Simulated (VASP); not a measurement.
A run of VASP 6.6.1 is set up as follows.

The input INCAR:

```
ALGO = Fast ; EDIFF = 1E-6
ENCUT = 520 ; GGA = PE
ISIF = 2 ; ISMEAR = 0
LASPH = T ; LCHARG = F
LREAL = F ; LWAVE = F
NBANDS = 25 ; NELM = 80
PREC = Accurate ; SIGMA = 0.1
```

File KPOINTS:

```
k-points
0
Gamma
  14 14 14
```

The input POSCAR:

```
LiRu
1.0
    0.0000000000      3.0375100332      3.0375100332
    3.0375100332      0.0000000000      3.0375100332
    3.0375100332      3.0375100332      0.0000000000
Li Ru
2 2
Direct
    0.7500000000      0.7500000000      0.7500000000
    0.5000000000      0.5000000000      0.5000000000
    0.2500000000      0.2500000000      0.2500000000
    0.0000000000      0.0000000000      0.0000000000
```

Potentials or basis: VASP PAW PBE potentials, release 64 (Li_sv, Ru_pv).

Launch:

```console
$ cat potpaw_PBE.64/Li_sv/POTCAR potpaw_PBE.64/Ru_pv/POTCAR > POTCAR
$ mpirun -np 1 vasp_std > vasp.out
```

(1) What does it give for the band gap on the k mesh?

## Answers

(1) zero (bands 17 and 18 overlap by 1.10 eV).

Run time: the PBE single point behind this (4 atoms in its input) took 2.3 min (wall time) on one MPI rank of Intel Xeon (Emerald Rapids). The host was shared, so the time is rough.
